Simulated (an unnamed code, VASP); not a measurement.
## One calculation of Nb, two programs

```
CELL_PARAMETERS angstrom
-1.62659 1.62659 1.62659
1.62659 -1.62659 1.62659
1.62659 1.62659 -1.62659
ATOMIC_POSITIONS crystal
Nb 0.00000 0.00000 0.00000
```

Alike in both runs: functional LDA; k mesh 8 × 8 × 8; occupations gaussian, width 0.1 eV; no spin polarisation.

The unnamed code relaxed the structure, and its values are those at the end. VASP's run is a single point on that final structure, the one shown.

|  | VASP | unnamed code |
| --- | --- | --- |
| version | VASP 6.6.1 | unnamed code |
| potentials or method | VASP PAW LDA potentials, release 64 (Nb_sv), cutoff 520 eV | scalar-relativistic, plane waves, PAW |
| valence electrons in the cell | 13 | 13 |

|  | VASP | unnamed code | unnamed code less VASP |
| --- | --- | --- | --- |
| gap on the k mesh at the Fermi level (eV) | none | none | - |
| pressure (GPa) | -0.1 | 0.0 | +0.14 |

LDA's correlation is that of Perdew and Zunger in VASP and of Perdew and Wang (1992) in the unnamed code. A gap of «none» marks a metal or a gap that the smearing closes.

How long it took:

|  | unnamed code | VASP |
| --- | --- | --- |
| wall time | 1.3 s | not given |
| run on | 4 threads | 1 core |
| processor | Arm Neoverse V1 | Intel Xeon 6975P-C |
| launch command | `dft run input.yaml --threads 4 --pin off --max-ram 10240MiB --backend cpu --events-out ev --progress --plain --runs-dir out` | `mpirun -np 1 vasp_std > vasp.out` |

Each run was timed once on a shared host, so it is rough. The unnamed code's time covers its whole relaxation, of 5 steps. The unnamed code was a development build. These times show the scale of the cost.
